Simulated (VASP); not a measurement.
Here is a VASP 6.6.1 calculation.

File INCAR:

```
SYSTEM = CeFeGeH
  PREC = Accurate
  ENCUT = 520
  EDIFF = 1E-6
  ISMEAR = -1
  SIGMA = 0.1
  LREAL = .False.
  LASPH = .True.
  NELM = 150
  ALGO = Normal
  ISIF = 2
  LWAVE = .False.
  LCHARG = .False.
  ISPIN = 2
  MAGMOM = 1 -1 0 0 0 0 4 -4
  LORBIT = 11
  LMAXMIX = 6
  GGA = PE
  NBANDS = 49
  NELECT = 71.0
```

KPOINTS

```
Automatic mesh
0
Gamma
  6 6 3
  0 0 0
```

File POSCAR:

```
CeFeGeH
1.0
    4.0760061100      0.0000000000      0.0000000000
    0.0000000000      4.0760061100      0.0000000000
    0.0000000000      0.0000000000      7.8039379800
Ce H Ge Fe
2 2 2 2
Direct
    0.2500000000      0.2500000000      0.6709000000
    0.7500000000      0.7500000000      0.3291000000
    0.2500000000      0.7500000000      0.5000000000
    0.7500000000      0.2500000000      0.5000000000
    0.2500000000      0.2500000000      0.1643000000
    0.7500000000      0.7500000000      0.8357000000
    0.7500000000      0.2500000000      0.0000000000
    0.2500000000      0.7500000000      0.0000000000
```

Potentials or basis: VASP PAW PBE potentials, release 64 (Ce, H, Ge_d, Fe).

Command:

```console
$ cat potpaw_PBE.64/Ce/POTCAR potpaw_PBE.64/H/POTCAR potpaw_PBE.64/Ge_d/POTCAR potpaw_PBE.64/Fe/POTCAR > POTCAR
$ mpirun -np 1 vasp_std > vasp.out
```

**Question.** Predict the net moment.

**Answer.** 0.00 μB per cell.

**Question.** Estimate the site moments.

**Answer.** Ce +0.49, -0.49; H +0.00, -0.00; Ge +0.00, -0.00; Fe +1.05, -1.05 μB.

**Question.** Estimate the largest force.

**Answer.** 0.610 eV/Å.

Forces in eV/Å, atoms in the order of the input:
```
Ce   0.000  0.000  0.610
Ce   0.000  0.000 -0.610
H    0.000  0.000  0.003
H    0.000  0.000 -0.003
Ge   0.000  0.000 -0.026
Ge   0.000  0.000  0.026
Fe   0.000  0.000  0.056
Fe   0.000  0.000 -0.056
```

Caveat: the cell carries a net charge on a neutralising background, which shifts energy and pressure; the magnetic or orbital state may not be the lowest; the antiferromagnetic order is the one typed at the start, and another may lie lower. The state reached can hang on the start; a lower one may exist.

Cost: the PBE single point behind this (8 atoms in its input) took 13 min of wall time on one MPI rank of Intel Xeon Platinum 8488C (Sapphire Rapids). The host was shared with other jobs, which can slow a run.
